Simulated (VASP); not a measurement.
# Rb3Sr (Pm-3m) in VASP: further runs

Rb3Sr is run at these levels: revPBE; tasks: single point.

Everything below comes from runs of VASP 6.6.1. Logs are shortened: lines on timing, memory, paths and dates and some standing lists are left out, and cuts for length are marked.

**1. The cell of the first run**

Symmetry: Pm-3m, No. 221, cubic system. The conventional cell has a = 8.942 Å, b = 8.942 Å, c = 8.942 Å, α = 90.00°, β = 90.00°, γ = 90.00°. Within 5.9 Å of Sr (site symmetry m-3m) lie 6 Rb at 4.47 Å. Within 5.9 Å of Rb (site symmetry 4/mmm) lie 2 Sr at 4.47 Å.

**2. Single point, revPBE**

File INCAR:

```
SYSTEM = Rb3Sr
  ALGO = Normal
  EDIFF = 1E-6
  ENCUT = 500
  GGA = RE
  GGA_COMPAT = .FALSE.
  ISIF = 2
  ISMEAR = 1
  LASPH = .TRUE.
  LCHARG = .FALSE.
  LREAL = .FALSE.
  LWAVE = .FALSE.
  NBANDS = 26
  NELM = 120
  PREC = Accurate
  SIGMA = 0.1
```

File KPOINTS:

```
k-points
0
G
  2 2 2
  0 0 0
```

File POSCAR:

```
Rb3Sr
1.0
    8.9421059999      0.0000000000      0.0000000000
    0.0000000000      8.9421059999      0.0000000000
    0.0000000000      0.0000000000      8.9421059999
Sr Rb
1 3
Direct
    0.0000000000      0.0000000000      0.0000000000
    0.5000000000      0.0000000000      0.0000000000
    0.0000000000      0.0000000000      0.5000000000
    0.0000000000      0.5000000000      0.0000000000
```

Potentials or basis: VASP PAW PBE potentials, release 64 (Sr_sv, Rb_sv).

Started as:

```
cat potpaw_PBE.64/Sr_sv/POTCAR potpaw_PBE.64/Rb_sv/POTCAR > POTCAR
mpirun -np 1 vasp_std > vasp.out
```

OUTCAR:

```text
SYSTEM = Rb3Sr
   EDIFF = 1E-6
   ENCUT = 500
   GGA = RE
   ISIF = 2
   ISMEAR = 1
   LASPH = .TRUE.
   LREAL = .FALSE.
   NELM = 120
   PREC = Accurate

 ion  position               nearest neighbor table
   1  0.000  0.000  0.000-   2 4.47   3 4.47   4 4.47   3 4.47   4 4.47   2 4.47
   2  0.500  0.000  0.000-   1 4.47   1 4.47
   3  0.000  0.000  0.500-   1 4.47   1 4.47
   4  0.000  0.500  0.000-   1 4.47   1 4.47

  LATTYP: Found a simple cubic cell.
 ALAT       =     8.9421059999

  Lattice vectors:

 A1 = (   8.9421059999,   0.0000000000,   0.0000000000)
 A2 = (   0.0000000000,   8.9421059999,   0.0000000000)
 A3 = (   0.0000000000,   0.0000000000,   8.9421059999)

Analysis of symmetry for initial positions (statically):
=====================================================================
 Subroutine PRICEL returns:
 Original cell was already a primitive cell.

 Routine SETGRP: Setting up the symmetry group for a
 simple cubic supercell.

 Subroutine GETGRP returns: Found 48 space group operations
 (whereof 48 operations were pure point group operations)
 out of a pool of 48 trial point group operations.

The static configuration has the point symmetry O_h .

Analysis of symmetry for dynamics (positions and initial velocities):
=====================================================================
 Subroutine PRICEL returns:
 Original cell was already a primitive cell.

 Routine SETGRP: Setting up the symmetry group for a
 simple cubic supercell.

 Subroutine GETGRP returns: Found 48 space group operations
 (whereof 48 operations were pure point group operations)
 out of a pool of 48 trial point group operations.

The dynamic configuration has the point symmetry O_h .

 Subroutine INISYM returns: Found 48 space group operations
 (whereof 48 operations are pure point group operations),
 and found     1 'primitive' translations

----------------------------------------------------------------------------------------

                                     Primitive cell

  volume of cell :     715.0221

  direct lattice vectors                    reciprocal lattice vectors
     8.942106000  0.000000000  0.000000000     0.111830479  0.000000000  0.000000000
     0.000000000  8.942106000  0.000000000     0.000000000  0.111830479  0.000000000
     0.000000000  0.000000000  8.942106000     0.000000000  0.000000000  0.111830479

  length of vectors
     8.942106000  8.942106000  8.942106000     0.111830479  0.111830479  0.111830479

  position of ions in fractional coordinates (direct lattice)
     0.000000000  0.000000000  0.000000000
     0.500000000  0.000000000  0.000000000
     0.000000000  0.000000000  0.500000000
     0.000000000  0.500000000  0.000000000

  ion indices of the primitive-cell ions
   primitive index   ion index
                 1           1
                 2           2
                 3           3
                 4           4

----------------------------------------------------------------------------------------

 KPOINTS: k-points

Automatic generation of k-mesh.
 Grid dimensions read from file:
 generate k-points for:    2    2    2

 Generating k-lattice:

  Cartesian coordinates                     Fractional coordinates (reciprocal lattice)
     0.055915240  0.000000000  0.000000000     0.500000000  0.000000000  0.000000000
     0.000000000  0.055915240  0.000000000     0.000000000  0.500000000  0.000000000
     0.000000000  0.000000000  0.055915240     0.000000000  0.000000000  0.500000000

  Length of vectors
     0.055915240  0.055915240  0.055915240

  Shift w.r.t. Gamma in fractional coordinates (k-lattice)
     0.000000000  0.000000000  0.000000000

 Subroutine IBZKPT returns following result:
 ===========================================

 Found      4 irreducible k-points:

 Following reciprocal coordinates:
            Coordinates               Weight
  0.000000  0.000000  0.000000      1.000000
  0.500000  0.000000  0.000000      3.000000
  0.500000  0.500000  0.000000      3.000000
  0.500000  0.500000  0.500000      1.000000
   k-points           NKPTS =      4   k-points in BZ     NKDIM =      4   number of bands    NBANDS=     26
   number of dos      NEDOS =    301   number of ions     NIONS =      4
   total plane-waves  NPLWV = 343000
   dimension x,y,z NGX =    70 NGY =   70 NGZ =   70
   dimension x,y,z NGXF=   140 NGYF=  140 NGZF=  140
   ions per type =               1   3
   NGX,Y,Z   is equivalent  to a cutoff of  13.01, 13.01, 13.01 a.u.
   NGXF,Y,Z  is equivalent  to a cutoff of  26.03, 26.03, 26.03 a.u.
 SYSTEM =  Rb3Sr
   PREC   = accura    normal or accurate (medium, high low for compatibility)
   ISTART =      0    job   : 0-new  1-cont  2-samecut
   ICHARG =      2    charge: 1-file 2-atom 10-const
   ISPIN  =      1    spin polarized calculation?
   LNONCOLLINEAR =      F non collinear calculations
   LSORBIT =      F    spin-orbit coupling
   LASPH  =      T    aspherical Exc in radial PAW
   ENCUT  =  500.0 eV  36.75 Ry    6.06 a.u.  16.30 16.30 16.30*2*pi/ulx,y,z
   NELM   =    120;   NELMIN=  2; NELMDL= -5     # of ELM steps
   EDIFF  = 0.1E-05   stopping-criterion for ELM
   LREAL  =      F    real-space projection
   EDIFFG = 0.1E-04   stopping-criterion for IOM
   NSW    =      0    number of steps for IOM
   IBRION =     -1    ionic relax: 0-MD 1-quasi-New 2-CG
   NFREE  =      0    steps in history (QN), initial steepest desc. (CG)
   ISIF   =      2    stress and relaxation
   ISYM   =      2    0-nonsym 1-usesym 2-fastsym
   POTIM  = 0.5000    time-step for ionic-motion
   TEBEG  =    0.0;   TEEND  =   0.0 temperature during run
   PSTRESS=    0.0 pullay stress
   NELECT =      37.0000    total number of electrons
   NUPDOWN=      -1.0000    fix difference up-down
   EMIN   =  10.00;   EMAX   =-10.00  energy-range for DOS
   EFERMI =   0.00;   METHOD = LEGACY
   ISMEAR =     1;   SIGMA  =   0.10  broadening in eV -4-tet -1-fermi 0-gaus
   EFERMI_NEDOS =   21; number of points for ismear=-14 and -15
   IALGO  =     38    algorithm
   IMIX   =      4    mixing-type and parameters
     AMIX     =   0.40;   BMIX     =  1.00
     AMIX_MAG =   1.60;   BMIX_MAG =  1.00
  volume/ion in A,a.u.               =     178.76      1206.30
  Fermi-wavevector in a.u.,A,eV,Ry     =   0.610055  1.152837  5.063639  0.372167
  Thomas-Fermi vector in A             =   1.665476
   LORBIT       =      0    0 simple, 1 ext, 2 COOP (PROOUT), +10 PAW based schemes
   GGA     = RE    functional components
   LHFCALC =     F    Hartree Fock is set to
   AEXX    =    0.0000 exact exchange contribution
   IVDW    =     0    specifies the selected vdW correction
   LEPSILON=     F    determine dielectric tensor
   LRPA    =     F    only Hartree local field effects (RPA)
 non-spin polarized calculation
 Methfessel and Paxton  Order N= 1 SIGMA  =   0.10
  energy-cutoff  :      500.00
  volume of cell :      715.02
 maximum number of plane-waves:     18184
 NGX is ok and might be reduce to    70

 number of electron      36.9999999 magnetization

 Free energy of the ion-electron system (eV)
  ---------------------------------------------------
  ext. energy  EPLUGINS =         0.00000000
  ---------------------------------------------------
  free energy    TOTEN  =        -2.59772244 eV

  energy without entropy =       -2.60444058  energy(sigma->0) =       -2.59996182

 E-fermi :  -1.1457     XC(G=0):  -3.6344

 val. band max:       -1.2126806574   @ k =   0.5000   0.5000   0.5000
 cond. band min:      -0.6031981145   @ k =   0.0000   0.0000   0.0000
 fundamental gap:      0.6094825428
 Fermi energy:        -1.1457149784

 k-point     1 :       0.0000    0.0000    0.0000
  band No.  band energies     occupation
      1     -39.1525      2.00000
      2     -30.1230      2.00000
      3     -30.1229      2.00000
      4     -30.1229      2.00000
      5     -21.0779      2.00000
      6     -21.0779      2.00000
[... 18 lines left out ...]
     25      -0.1752     -0.00000
     26      -0.1752     -0.00000

 k-point     2 :       0.5000    0.0000    0.0000
  band No.  band energies     occupation
      1     -39.1525      2.00000
      2     -30.1230      2.00000
      3     -30.1229      2.00000
      4     -30.1229      2.00000
      5     -21.0779      2.00000
      6     -21.0779      2.00000
[... 18 lines left out ...]
     25      -0.1504     -0.00000
     26       0.3781     -0.00000

 k-point     3 :       0.5000    0.5000    0.0000
  band No.  band energies     occupation
      1     -39.1525      2.00000
      2     -30.1229      2.00000
      3     -30.1229      2.00000
      4     -30.1229      2.00000
      5     -21.0779      2.00000
      6     -21.0778      2.00000
[... 18 lines left out ...]
     25       0.2486     -0.00000
     26       0.9385      0.00000

 k-point     4 :       0.5000    0.5000    0.5000
  band No.  band energies     occupation
      1     -39.1525      2.00000
      2     -30.1229      2.00000
      3     -30.1229      2.00000
      4     -30.1229      2.00000
      5     -21.0778      2.00000
      6     -21.0778      2.00000
[... 18 lines left out ...]
     25       0.2714     -0.00000
     26       0.7038     -0.00000

------------------------ aborting loop because EDIFF is reached ----------------------------------------

  FORCE on cell =-STRESS in cart. coord.  units (eV):
  Direction    XX          YY          ZZ          XY          YZ          ZX
  --------------------------------------------------------------------------------------
  -------------------------------------------------------------------------------------
  Total       -0.2190123     -0.2190123     -0.2190123      0.0000000     -0.0000000     -0.0000000
  in kB       -0.4907492     -0.4907492     -0.4907492      0.0000000     -0.0000000     -0.0000000
  external PRESSURE =      -0.4907492 kB  Pullay stress =       0.0000000 kB

 VOLUME and BASIS-vectors are now :
 -----------------------------------------------------------------------------
  energy-cutoff  :      500.00
  volume of cell :      715.02
      direct lattice vectors                 reciprocal lattice vectors
     8.942106000  0.000000000  0.000000000     0.111830479  0.000000000  0.000000000
     0.000000000  8.942106000  0.000000000     0.000000000  0.111830479  0.000000000
     0.000000000  0.000000000  8.942106000     0.000000000  0.000000000  0.111830479

 POSITION                                       TOTAL-FORCE (eV/Angst)
 -----------------------------------------------------------------------------------
      0.00000      0.00000      0.00000         0.000000      0.000000      0.000000
      4.47105      0.00000      0.00000         0.000000      0.000000      0.000000
      0.00000      0.00000      4.47105         0.000000      0.000000      0.000000
      0.00000      4.47105      0.00000         0.000000      0.000000      0.000000
 -----------------------------------------------------------------------------------
    total drift:                               -0.000000      0.000000      0.000000

  FREE ENERGIE OF THE ION-ELECTRON SYSTEM (eV)
  ---------------------------------------------------
  free  energy   TOTEN  =        -2.5977224437 eV

  energy  without entropy=       -2.6044405810  energy(sigma->0) =       -2.59996182
```

It took 2.2 min on 1 thread of Intel Xeon 8481C, shared host; peak memory 0.71 GiB.

Results:

| Item | Value |
| --- | --- |
| Free energy | -2.5977 eV |
| Pressure | 0.0 GPa |
| Band gap on the k mesh | zero (an odd number of electrons rules out a gap without spin polarisation) |

Caveat: the PAW data sets were made with another functional, which shifts forces and pressure a little.

**3. Single point, revPBE**

This run uses another cell than the first one, of 176.99 Å³/atom.

File INCAR:

```
PREC = Accurate
ENCUT = 500
EDIFF = 1E-6
ISMEAR = 1
SIGMA = 0.0766
LREAL = F
LASPH = T
NELM = 120
ALGO = Normal
ISIF = 2
LWAVE = F
LCHARG = F
GGA = RE
NBANDS = 26
GGA_COMPAT = F
```

File KPOINTS:

```
regular mesh
0
Gamma
  2 2 2
```

File POSCAR:

```
Rb3Sr
1.0
    8.9124961606      0.0000000000      0.0000000000
    0.0000000000      8.9124961606      0.0000000000
    0.0000000000      0.0000000000      8.9124961606
Sr Rb
1 3
Direct
    0.0000000000      0.0000000000      0.0000000000
    0.5000000000      0.0000000000      0.0000000000
    0.0000000000      0.0000000000      0.5000000000
    0.0000000000      0.5000000000      0.0000000000
```

Potentials or basis: VASP PAW PBE potentials, release 64 (Sr_sv, Rb_sv).

Started as:

```
cat potpaw_PBE.64/Sr_sv/POTCAR potpaw_PBE.64/Rb_sv/POTCAR > POTCAR
mpirun -np 1 vasp_std > vasp.out
```

Run time: 1.9 min. Hardware: 1 thread of Intel Xeon (Emerald Rapids), shared host; peak memory 0.72 GiB.

It converged, with:

* Free energy: -2.6008 eV
* Pressure: 0.0 GPa
* Band gap on the k mesh: zero (an odd number of electrons rules out a gap without spin polarisation)

Levels at points of the mesh, in eV from the Fermi level:
```csv
k point,band 14,band 15,band 16,band 17,band 18,band 19,band 20,band 21,band 22,band 23
"(0.00, 0.00, 0.00)",-13.02,-13.02,-13.02,-1.71,0.55,0.55,0.75,0.75,0.75,0.90
"(0.50, 0.00, 0.00)",-13.02,-13.02,-13.02,-1.53,-0.25,0.64,0.80,0.80,0.94,0.94
"(0.50, 0.50, 0.00)",-13.02,-13.02,-13.02,-1.33,-0.15,-0.15,0.70,0.83,0.93,0.99
"(0.50, 0.50, 0.50)",-13.02,-13.02,-13.02,-1.08,-0.06,-0.06,-0.06,0.79,0.79,0.79
```

Caveat: the PAW data sets were made with another functional, which shifts forces and pressure a little.

The gap in the log of VASP goes by the Fermi energy; the results here count the filled bands.